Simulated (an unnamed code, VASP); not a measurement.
# CaSe in VASP and in the unnamed code

File POSCAR:

```
CaSe
1.0
    0.0000000000      2.9948991977      2.9948991977
    2.9948991977      0.0000000000      2.9948991977
    2.9948991977      2.9948991977      0.0000000000
Se Ca
1 1
Direct
    0.5000000000      0.5000000000      0.5000000000
    0.0000000000      0.0000000000      0.0000000000
```

INCAR.step1

```
SYSTEM = CaSe
ALGO     = Normal         ! electronic algorithm
EDIFF    = 1E-5           ! SCF threshold, eV
ENCUT    = 550            ! plane-wave cutoff, eV
GGA      = PE             ! functional
GGA_COMPAT= .FALSE.      
ISMEAR   = -1             ! smearing method
LASPH    = .TRUE.         ! aspherical terms in the spheres
LCHARG   = .FALSE.        ! write CHGCAR
LREAL    = .FALSE.        ! projectors in reciprocal space
LWAVE    = .TRUE.         ! write WAVECAR
NBANDS   = 15             ! bands
NELM     = 120            ! most SCF steps
PREC     = Accurate       ! precision mode
SIGMA    = 0.05           ! smearing width, eV
```

The input INCAR.step2:

```
SYSTEM = CaSe
ALGO     = Normal         ! electronic algorithm
EDIFF    = 1E-6           ! SCF threshold, eV
ENCUT    = 550            ! plane-wave cutoff, eV
GGA_COMPAT= .FALSE.      
ISIF     = 2              ! what is computed and relaxed
ISMEAR   = -1             ! smearing method
ISTART   = 1            
LASPH    = .TRUE.         ! aspherical terms in the spheres
LCHARG   = .FALSE.        ! write CHGCAR
LMIXTAU  = .TRUE.       
LREAL    = .FALSE.        ! projectors in reciprocal space
LWAVE    = .FALSE.        ! write WAVECAR
METAGGA  = R2SCAN         ! meta-GGA
NBANDS   = 15             ! bands
NELM     = 120            ! most SCF steps
PREC     = Accurate       ! precision mode
SIGMA    = 0.05           ! smearing width, eV
```

File KPOINTS:

```
k-points
0
G
  8 8 8
  0 0 0
```

File input.yaml:

```yaml
crystal:
  lattice:
    - [0.0, 2.9948991977, 2.9948991977]
    - [2.9948991977, 0.0, 2.9948991977]
    - [2.9948991977, 2.9948991977, 0.0]
  atoms:
    - { symbol: Se, position: [0.5, 0.5, 0.5] }
    - { symbol: Ca, position: [0.0, 0.0, 0.0] }
hamiltonian:
  xc: r2scan
  pseudopotentials: { kind: paw }
kpoints:
  mp_grid: { grid: [8, 8, 8] }
scf:
  occupations: { method: fermi_dirac, width: 0.05 }
output:
  forces: true
  stress: true
  eigenvalues: true
  write_density: true
  write_potential: true
  elf: true
  volumetric_format: npy
```

Alike in both runs: task single point; functional r2SCAN; k mesh 8 × 8 × 8; occupations fermi-dirac, width 0.05 eV; no spin polarisation.

|  | VASP | unnamed code |
| --- | --- | --- |
| version | VASP 6.6.1 | unnamed code |
| potentials or method | VASP PAW PBE potentials, release 64 (Se, Ca_sv) | unnamed-code PAW |
| plane-wave cutoff (eV) | 550 | 500 |
| valence electrons in the cell | 16 | 26 |

VASP gave:

```
gap on the k mesh at the Fermi level (eV) : 2.58
least direct gap on the mesh (eV)         : 3.49
pressure (GPa)                            : -1.1
```

What did the unnamed code give for the same quantities?

gap on the k mesh at the Fermi level (eV): 2.58; least direct gap on the mesh (eV): 3.49; pressure (GPa): -1.4.

VASP's potentials were made for PBE, not for r2SCAN. The functional is the same, so the differences come from potentials, cutoffs and numerics. VASP's potentials hold 16 valence electrons a cell and the unnamed code's 26, so a difference there can come from the potentials and not from the codes.

How long it took:

|  | VASP | unnamed code |
| --- | --- | --- |
| wall time | not given | 6 s |
| run on | 1 core | 1 thread |
| processor | Intel Xeon 8259CL | Intel Xeon at 2.3 GHz |
| launch command | `mpirun -np 1 vasp_std > vasp.out` | `dft run input.yaml --threads 1 --pin off --max-ram 3584MiB --backend cpu --events-out ev --progress --plain --runs-dir out` |

Each time is that of a single run on a host shared with other jobs, which can slow it. A time includes anything else that the run computed. The unnamed code was a development build. These times show the scale of the cost.
